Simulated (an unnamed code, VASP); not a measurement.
**Two plane-wave programs on Ir**

```
Ir
1.0
     2.75138    0.15477    0.00000
    -1.24166    2.30538    0.00000
     0.00000    0.00000    4.46229
Ir
2
Direct
  0.66667 0.33333 0.75000
  0.33333 0.66667 0.25000
```

Change from the starting cell: strain +0.1125 x Voigt [0, 0, 0, 0, 0, 1], atoms carried along.

Alike in both runs: task single point; functional PBEsol; k mesh 18 × 18 × 12; occupations gaussian, width 0.15 eV; no spin polarisation.

|  | VASP | unnamed code |
| --- | --- | --- |
| version | VASP 6.6.1 | unnamed code |
| potentials or method | VASP PAW PBE potentials, release 64 (Ir) | scalar-relativistic, plane waves, PAW |
| plane-wave cutoff (eV) | 520 | 420 |
| valence electrons in the cell | 18 | 34 |

```csv
,VASP,unnamed code,unnamed code less VASP
gap on the k mesh at the Fermi level (eV),none,none,-
pressure (GPa),-7.1,-7.9,-0.80
"traceless stress, the component that is largest in VASP (GPa)",-21.14,-21.11,+0.026
rms of the force components (eV/Å),0.102,0.097,-0.0048
```

VASP's potentials were made for PBE, not for PBEsol. Atom by atom the forces differ by 0.005 eV/Å (rms over components). A gap of «none» marks a metal or a gap that the smearing closes. VASP's potentials hold 18 valence electrons a cell and the unnamed code's 34, so a difference there can come from the potentials and not from the codes.

Neither program's run includes spin-orbit coupling.

How long it took:

|  | VASP | unnamed code |
| --- | --- | --- |
| wall time | not given | 31 s |
| run on | 1 core | 1 thread |
| processor | Intel Xeon 8259CL | Arm Neoverse V1 |
| launch command | `mpirun -np 1 vasp_std > vasp.out` | `dft run input.yaml --threads 1 --pin off --max-ram 2560MiB --backend cpu --events-out ev --progress --plain --runs-dir out` |

Each run was timed once on a host shared with other jobs, which can slow it. A run may also have computed things that aren't shown. The unnamed code was a development build. These times show the scale of the cost.
